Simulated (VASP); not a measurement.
# LaO3 (ReO3 type) (Pm-3m) in VASP: single point with PBE

Aim: the single point of LaO3 (ReO3 type) with PBE.

Everything below comes from runs of VASP 6.6.1. Logs are shortened: lines on timing, memory, paths and dates and some standing lists are left out, and cuts for length are marked.

## Step 1: The cell of the first run

Symmetry: Pm-3m, No. 221, cubic system. Conventional cell: a = 4.579 Å, b = 4.579 Å, c = 4.579 Å, α = 90.00°, β = 90.00°, γ = 90.00°. Within 3.0 Å of La (site symmetry m-3m) lie 6 O at 2.29 Å. O (site symmetry 4/mmm) has 2 La at 2.29 Å within 3.0 Å.

## Step 2: Single point, PBE

Contents of INCAR:

```
SYSTEM = LaO3
PREC = Accurate
ENCUT = 520
EDIFF = 1E-6
ISMEAR = -1
SIGMA = 0.06122561905347299
LREAL = .FALSE.
LASPH = .TRUE.
NELM = 100
ALGO = Normal
ISIF = 2
LWAVE = .FALSE.
LCHARG = .FALSE.
GGA = PE
NBANDS = 22
```

Contents of KPOINTS:

```
Automatic mesh
0
G
  24 24 24
  0 0 0
```

Contents of POSCAR:

```
LaO3
1.0
    4.5793124839      0.0000000000      0.0000000000
    0.0000000000      4.5793124839      0.0000000000
    0.0000000000      0.0000000000      4.5793124839
La O
1 3
Direct
    0.0000000000      0.0000000000      0.0000000000
    0.5000000000      0.0000000000      0.0000000000
    0.0000000000      0.5000000000      0.0000000000
    0.0000000000      0.0000000000      0.5000000000
```

Potentials or basis: VASP PAW PBE potentials, release 64 (La, O).

Started as:

```console
> cat potpaw_PBE.64/La/POTCAR potpaw_PBE.64/O/POTCAR > POTCAR
> mpirun -np 1 vasp_std > vasp.out
```

OUTCAR:

```text
SYSTEM = LaO3
   PREC = Accurate
   ENCUT = 520
   EDIFF = 1E-6
   ISMEAR = -1
   LREAL = .FALSE.
   LASPH = .TRUE.
   NELM = 100
   ISIF = 2
   GGA = PE

 ion  position               nearest neighbor table
   1  0.000  0.000  0.000-   2 2.29   3 2.29   4 2.29   4 2.29   3 2.29   2 2.29
   2  0.500  0.000  0.000-   1 2.29   1 2.29
   3  0.000  0.500  0.000-   1 2.29   1 2.29
   4  0.000  0.000  0.500-   1 2.29   1 2.29

  LATTYP: Found a simple cubic cell.
 ALAT       =     4.5793124839

  Lattice vectors:

 A1 = (   4.5793124839,   0.0000000000,   0.0000000000)
 A2 = (   0.0000000000,   4.5793124839,   0.0000000000)
 A3 = (   0.0000000000,   0.0000000000,   4.5793124839)

Analysis of symmetry for initial positions (statically):
=====================================================================
 Subroutine PRICEL returns:
 Original cell was already a primitive cell.

 Routine SETGRP: Setting up the symmetry group for a
 simple cubic supercell.

 Subroutine GETGRP returns: Found 48 space group operations
 (whereof 48 operations were pure point group operations)
 out of a pool of 48 trial point group operations.

The static configuration has the point symmetry O_h .

Analysis of symmetry for dynamics (positions and initial velocities):
=====================================================================
 Subroutine PRICEL returns:
 Original cell was already a primitive cell.

 Routine SETGRP: Setting up the symmetry group for a
 simple cubic supercell.

 Subroutine GETGRP returns: Found 48 space group operations
 (whereof 48 operations were pure point group operations)
 out of a pool of 48 trial point group operations.

The dynamic configuration has the point symmetry O_h .

 Subroutine INISYM returns: Found 48 space group operations
 (whereof 48 operations are pure point group operations),
 and found     1 'primitive' translations

----------------------------------------------------------------------------------------

                                     Primitive cell

  volume of cell :      96.0287

  direct lattice vectors                    reciprocal lattice vectors
     4.579312484  0.000000000  0.000000000     0.218373392  0.000000000  0.000000000
     0.000000000  4.579312484  0.000000000     0.000000000  0.218373392  0.000000000
     0.000000000  0.000000000  4.579312484     0.000000000  0.000000000  0.218373392

  length of vectors
     4.579312484  4.579312484  4.579312484     0.218373392  0.218373392  0.218373392

  position of ions in fractional coordinates (direct lattice)
     0.000000000  0.000000000  0.000000000
     0.500000000  0.000000000  0.000000000
     0.000000000  0.500000000  0.000000000
     0.000000000  0.000000000  0.500000000

  ion indices of the primitive-cell ions
   primitive index   ion index
                 1           1
                 2           2
                 3           3
                 4           4

----------------------------------------------------------------------------------------

 KPOINTS: Automatic mesh

Automatic generation of k-mesh.
 Grid dimensions read from file:
 generate k-points for:   24   24   24

 Generating k-lattice:

  Cartesian coordinates                     Fractional coordinates (reciprocal lattice)
     0.009098891  0.000000000  0.000000000     0.041666667  0.000000000  0.000000000
     0.000000000  0.009098891  0.000000000     0.000000000  0.041666667  0.000000000
     0.000000000  0.000000000  0.009098891     0.000000000  0.000000000  0.041666667

  Length of vectors
     0.009098891  0.009098891  0.009098891

  Shift w.r.t. Gamma in fractional coordinates (k-lattice)
     0.000000000  0.000000000  0.000000000

 Subroutine IBZKPT returns following result:
 ===========================================

 Found    455 irreducible k-points:

 Following reciprocal coordinates:
            Coordinates               Weight
  0.000000  0.000000  0.000000      1.000000
  0.041667  0.000000  0.000000      6.000000
  0.083333  0.000000  0.000000      6.000000
  0.125000  0.000000  0.000000      6.000000
  0.166667  0.000000  0.000000      6.000000
  0.208333  0.000000  0.000000      6.000000
[... 16 lines left out ...]
  0.416667  0.041667  0.000000     24.000000
  0.458333  0.041667  0.000000     24.000000
 [... further k-points ...]
   k-points           NKPTS =    455   k-points in BZ     NKDIM =    455   number of bands    NBANDS=     22
   number of dos      NEDOS =    301   number of ions     NIONS =      4
   total plane-waves  NPLWV =  46656
   dimension x,y,z NGX =    36 NGY =   36 NGZ =   36
   dimension x,y,z NGXF=    72 NGYF=   72 NGZF=   72
   ions per type =               1   3
   NGX,Y,Z   is equivalent  to a cutoff of  13.07, 13.07, 13.07 a.u.
   NGXF,Y,Z  is equivalent  to a cutoff of  26.14, 26.14, 26.14 a.u.
 SYSTEM =  LaO3
   PREC   = accura    normal or accurate (medium, high low for compatibility)
   ISTART =      0    job   : 0-new  1-cont  2-samecut
   ICHARG =      2    charge: 1-file 2-atom 10-const
   ISPIN  =      1    spin polarized calculation?
   LNONCOLLINEAR =      F non collinear calculations
   LSORBIT =      F    spin-orbit coupling
   LASPH  =      T    aspherical Exc in radial PAW
   ENCUT  =  520.0 eV  38.22 Ry    6.18 a.u.   8.51  8.51  8.51*2*pi/ulx,y,z
   NELM   =    100;   NELMIN=  2; NELMDL= -5     # of ELM steps
   EDIFF  = 0.1E-05   stopping-criterion for ELM
   LREAL  =      F    real-space projection
   EDIFFG = 0.1E-04   stopping-criterion for IOM
   NSW    =      0    number of steps for IOM
   IBRION =     -1    ionic relax: 0-MD 1-quasi-New 2-CG
   NFREE  =      0    steps in history (QN), initial steepest desc. (CG)
   ISIF   =      2    stress and relaxation
   ISYM   =      2    0-nonsym 1-usesym 2-fastsym
   POTIM  = 0.5000    time-step for ionic-motion
   TEBEG  =    0.0;   TEEND  =   0.0 temperature during run
   PSTRESS=    0.0 pullay stress
   NELECT =      29.0000    total number of electrons
   NUPDOWN=      -1.0000    fix difference up-down
   EMIN   =  10.00;   EMAX   =-10.00  energy-range for DOS
   EFERMI =   0.00;   METHOD = LEGACY
   ISMEAR =    -1;   SIGMA  =   0.06  broadening in eV -4-tet -1-fermi 0-gaus
   EFERMI_NEDOS =   21; number of points for ismear=-14 and -15
   IALGO  =     38    algorithm
   IMIX   =      4    mixing-type and parameters
     AMIX     =   0.40;   BMIX     =  1.00
     AMIX_MAG =   1.60;   BMIX_MAG =  1.00
  volume/ion in A,a.u.               =      24.01       162.01
  Fermi-wavevector in a.u.,A,eV,Ry     =   1.098349  2.075580 16.413682  1.206372
  Thomas-Fermi vector in A             =   2.234725
   LORBIT       =      0    0 simple, 1 ext, 2 COOP (PROOUT), +10 PAW based schemes
   GGA     = PE    functional components
   LHFCALC =     F    Hartree Fock is set to
   AEXX    =    0.0000 exact exchange contribution
   IVDW    =     0    specifies the selected vdW correction
   LEPSILON=     F    determine dielectric tensor
   LRPA    =     F    only Hartree local field effects (RPA)
 non-spin polarized calculation
  energy-cutoff  :      520.00
  volume of cell :       96.03
 maximum number of plane-waves:      2612
 NGX is ok and might be reduce to    36
   NGX = 17   NGY = 17   NGZ = 17

 number of electron      29.0000017 magnetization

 Free energy of the ion-electron system (eV)
  ---------------------------------------------------
  ext. energy  EPLUGINS =         0.00000000
  ---------------------------------------------------
  free energy    TOTEN  =       -23.74684594 eV

  energy without entropy =      -23.63123560  energy(sigma->0) =      -23.68904077

 E-fermi :  -1.3885     XC(G=0):  -7.3618

 val. band max:       -1.3887694730   @ k =   0.4583   0.4583   0.2500
 cond. band min:      -1.3885125099   @ k =   0.4583   0.4583   0.2500
 fundamental gap:      0.0002569631
 Fermi energy:        -1.3885272077

 k-point     1 :       0.0000    0.0000    0.0000
  band No.  band energies     occupation
      1     -30.2602      2.00000
      2     -17.0451      2.00000
      3     -17.0451      2.00000
      4     -16.6604      2.00000
      5     -14.4904      2.00000
      6     -14.4904      2.00000
[... 14 lines left out ...]
     21       5.1740      0.00000
     22       5.5447      0.00000

 k-point     2 :       0.0417    0.0000    0.0000
  band No.  band energies     occupation
      1     -30.2597      2.00000
      2     -17.0685      2.00000
      3     -17.0451      2.00000
      4     -16.6762      2.00000
      5     -14.4900      2.00000
      6     -14.4900      2.00000
[... 14 lines left out ...]
     21       5.1738      0.00000
     22       5.5559      0.00000

 k-point     3 :       0.0833    0.0000    0.0000
  band No.  band energies     occupation
      1     -30.2581      2.00000
      2     -17.1411      2.00000
      3     -17.0449      2.00000
      4     -16.7099      2.00000
      5     -14.4888      2.00000
      6     -14.4888      2.00000
[... 14 lines left out ...]
     21       5.1953      0.00000
     22       5.5751      0.00000

 k-point     4 :       0.1250    0.0000    0.0000
  band No.  band energies     occupation
      1     -30.2556      2.00000
      2     -17.2600      2.00000
      3     -17.0447      2.00000
      4     -16.7399      2.00000
      5     -14.4869      2.00000
      6     -14.4869      2.00000
[... 14 lines left out ...]
     21       5.2889      0.00000
     22       5.5471      0.00000

 k-point     5 :       0.1667    0.0000    0.0000
  band No.  band energies     occupation
      1     -30.2524      2.00000
      2     -17.4085      2.00000
      3     -17.0444      2.00000
      4     -16.7595      2.00000
      5     -14.4844      2.00000
      6     -14.4844      2.00000
[... 14 lines left out ...]
     21       5.4137      0.00000
     22       5.4816      0.00000

 k-point     6 :       0.2083    0.0000    0.0000
  band No.  band energies     occupation
      1     -30.2486      2.00000
      2     -17.5672      2.00000
      3     -17.0440      2.00000
      4     -16.7712      2.00000
      5     -14.4815      2.00000
      6     -14.4815      2.00000
[... 14 lines left out ...]
     21       5.4090      0.00000
     22       5.5927      0.00000

 k-point     7 :       0.2500    0.0000    0.0000
  band No.  band energies     occupation
      1     -30.2445      2.00000
      2     -17.7214      2.00000
      3     -17.0434      2.00000
      4     -16.7780      2.00000
      5     -14.4784      2.00000
      6     -14.4784      2.00000
[... 324 lines left out ...]
      6     -14.4197      2.00000
[... 14 lines left out ...]
     21       5.2973      0.00000
     22       5.5621      0.00000

 k-point    21 :       0.3333    0.0417    0.0000
  band No.  band energies     occupation
      1     -30.2361      2.00000
      2     -17.9828      2.00000
      3     -17.0607      2.00000
      4     -16.8052      2.00000
      5     -14.4720      2.00000
      6     -14.4168      2.00000
[... 14 lines left out ...]
     21       5.2571      0.00000
     22       5.5591      0.00000

 k-point    22 :       0.3750    0.0417    0.0000
  band No.  band energies     occupation
      1     -30.2328      2.00000
      2     -18.0801      2.00000
      3     -17.0604      2.00000
      4     -16.8066      2.00000
      5     -14.4695      2.00000
      6     -14.4143      2.00000
[... 14 lines left out ...]
     21       5.2266      0.00000
     22       5.5614      0.00000

 k-point    23 :       0.4167    0.0417    0.0000
  band No.  band energies     occupation
      1     -30.2303      2.00000
      2     -18.1512      2.00000
      3     -17.0601      2.00000
      4     -16.8074      2.00000
      5     -14.4675      2.00000
      6     -14.4124      2.00000
[... 14 lines left out ...]
     21       5.2053      0.00000
     22       5.5716      0.00000

 k-point    24 :       0.4583    0.0417    0.0000
  band No.  band energies     occupation
      1     -30.2287      2.00000
      2     -18.1944      2.00000
      3     -17.0598      2.00000
      4     -16.8078      2.00000
      5     -14.4663      2.00000
      6     -14.4112      2.00000
[... 14 lines left out ...]
     21       5.1928      0.00000
     22       5.5687      0.00000

 [... further k-points ...]

------------------------ aborting loop because EDIFF is reached ----------------------------------------

  FORCE on cell =-STRESS in cart. coord.  units (eV):
  Direction    XX          YY          ZZ          XY          YZ          ZX
  --------------------------------------------------------------------------------------
  -------------------------------------------------------------------------------------
  Total       -0.8874699     -0.8874699     -0.8874699      0.0000000     -0.0000000     -0.0000000
  in kB      -14.8068733    -14.8068733    -14.8068733      0.0000000     -0.0000000     -0.0000000
  external PRESSURE =     -14.8068733 kB  Pullay stress =       0.0000000 kB

 VOLUME and BASIS-vectors are now :
 -----------------------------------------------------------------------------
  energy-cutoff  :      520.00
  volume of cell :       96.03
      direct lattice vectors                 reciprocal lattice vectors
     4.579312484  0.000000000  0.000000000     0.218373392  0.000000000  0.000000000
     0.000000000  4.579312484  0.000000000     0.000000000  0.218373392  0.000000000
     0.000000000  0.000000000  4.579312484     0.000000000  0.000000000  0.218373392

 POSITION                                       TOTAL-FORCE (eV/Angst)
 -----------------------------------------------------------------------------------
      0.00000      0.00000      0.00000         0.000000      0.000000      0.000000
      2.28966      0.00000      0.00000         0.000000      0.000000      0.000000
      0.00000      2.28966      0.00000         0.000000      0.000000      0.000000
      0.00000      0.00000      2.28966         0.000000      0.000000      0.000000
 -----------------------------------------------------------------------------------
    total drift:                                0.000000      0.000000     -0.000000

  FREE ENERGIE OF THE ION-ELECTRON SYSTEM (eV)
  ---------------------------------------------------
  free  energy   TOTEN  =       -23.7468459440 eV

  energy  without entropy=      -23.6312356022  energy(sigma->0) =      -23.68904077
```

Wall time 8.1 min (1 thread of AMD EPYC 9R45 (Zen 5), shared host); peak memory 0.95 GiB.

What came out:

* Free energy: -23.7468 eV
* Pressure: -1.5 GPa
* Band gap on the k mesh: zero (an odd number of electrons rules out a gap without spin polarisation)

Levels at points of the mesh, in eV from the Fermi level:
```csv
k point,band 11,band 12,band 13,band 14,band 15,band 16,band 17,band 18
"(0.00, 0.00, 0.00)",-0.38,-0.38,-0.38,0.45,0.45,0.45,6.26,6.51
"(0.50, 0.00, 0.00)",-0.59,-0.48,-0.47,-0.47,0.38,0.38,6.24,6.36
"(0.50, 0.50, 0.00)",-0.76,-0.76,-0.51,-0.51,0.21,0.30,6.20,6.22
"(0.50, 0.50, 0.50)",-1.70,-1.70,-1.34,0.22,0.22,0.22,6.10,6.20
```

Caveat: spin-orbit coupling is left out, which moves the levels of the heavy elements; an odd number of electrons without spin polarisation forces a metal; a magnetic or distorted state may lie lower.
